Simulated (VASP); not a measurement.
Crystal: InAs.

```
CELL_PARAMETERS angstrom
0.00000 3.05356 3.05356
3.05356 0.00000 3.05356
3.05356 3.05356 0.00000
ATOMIC_POSITIONS crystal
In 0.00000 0.00000 0.00000
As 0.25000 0.25000 0.25000
```

```yaml
Program: VASP 6.6.1
Task: relaxation of cell and atoms
Functional: LDA
Potentials_or_basis: VASP PAW LDA potentials, release 64 (In_d, As)
Cutoff: 500 eV
k_mesh: 12 × 12 × 12
Occupations: gaussian, width 0.1 eV
Spin: no spin polarisation
```

At the start: pressure -2.1 GPa; volume 28.47 Å³/atom.

Question: How do energy, volume and symmetry change on relaxing?

Answer: Over 6 steps the energy falls by 7.0 meV/atom and the volume is 27.42 Å³/atom (-3.7 %); space group F-43m (No. 216, to 0.1 Å) before and after.

The path:
```tsv
step	energy change (eV)	largest force (eV/Å)	pressure (GPa)	volume (Å³)
1	0.0000	0.0000	-2.07	56.94
2	-0.0113	0.0000	1.02	53.96
3	-0.0140	0.0000	-0.01	54.85
4	-0.0140	0.0000	0.04	54.81
5	-0.0140	0.0000	-0.02	54.86
6	-0.0140	0.0000	0.00	54.84
```

Final structure:
```
In As
1.0
     0.00000    3.01556    3.01556
     3.01556    0.00000    3.01556
     3.01556    3.01556    0.00000
In As
1 1
Direct
  0.00000 0.00000 0.00000
  0.25000 0.25000 0.25000
```

Run time: the LDA cell relaxation behind this (2 atoms in its input) took 1.7 min of wall time on one MPI rank of Intel Xeon 8481C. Command: `mpirun -np 1 vasp_std > vasp.out`. The host was shared with other jobs, which can slow a run.
